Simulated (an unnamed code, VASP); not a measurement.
# SiC16: VASP beside the unnamed code

```xyz
17
Lattice="4.9299 0.0000 0.0000 0.0000 4.4224 0.0000 0.0000 0.0000 22.6937" Properties=species:S:1:pos:R:3 pbc="T T T"
C     1.2325    1.8376    4.0000
C     3.6974    1.8376    4.0000
C     0.0000    2.2977    4.5428
C     2.4649    2.2977    4.5428
C     0.0000    3.2161    5.6300
C     2.4649    3.2161    5.6300
C     1.2325    3.6762    6.1728
C     3.6974    3.6762    6.1728
C     1.2325    0.1955    7.2591
C     3.6974    0.1955    7.2591
C     0.0000    0.6637    7.7748
C     2.4649    0.6637    7.7748
C     0.0000    1.6716    8.8518
C     2.4649    1.6716    8.8518
C     1.2325    2.1069    9.2937
C     3.6974    2.1069    9.2937
Si    2.0541    2.1069   12.0937
```

Alike in both runs: task single point; functional PBE; dispersion D3(BJ); k mesh 6 × 6 × 1; occupations gaussian, width 0.05 eV; collinear spin.

|  | VASP | unnamed code |
| --- | --- | --- |
| version | VASP 6.6.1 | unnamed code |
| potentials or method | VASP PAW PBE potentials, release 64 (C, Si) | scalar-relativistic, plane waves, PAW |
| plane-wave cutoff (eV) | 520 | 420 |
| valence electrons in the cell | 68 | 68 |

VASP gave:

- gap on the k mesh at the Fermi level (eV): none
- rms of the force components (eV/Å): 1.151
- net moment per atom (μB): 0.12
- size of the moment on the site where the two differ most (μB): 0.02

**Question.** Which values does the unnamed code return?

**Answer.** gap on the k mesh at the Fermi level (eV): none; rms of the force components (eV/Å): 1.150; net moment per atom (μB): 0.18; size of the moment on the site where the two differ most (μB): 0.53.

Site moments also hang on the region over which each program counts them. Atom by atom the forces differ by 0.030 eV/Å (rms over components). A gap of «none» marks a metal or a gap that the smearing closes.

Time and hardware:

|  | VASP | unnamed code |
| --- | --- | --- |
| wall time | not given | 44 s |
| run on | 4 cores (one MPI rank each) | 2 threads |
| processor | virtual AMD Turin | AMD EPYC 9R45 (Zen 5) |
| launch command | `mpirun -np 4 vasp_std > vasp.out` | `dft run input.yaml --threads 2 --pin off --max-ram 6144MiB --backend cpu --events-out ev --progress --plain --runs-dir out` |

Each run was timed once on a host shared with other jobs, which can slow it. A run may also have computed things that aren't shown. The unnamed code was a development build. These times show the scale of the cost.
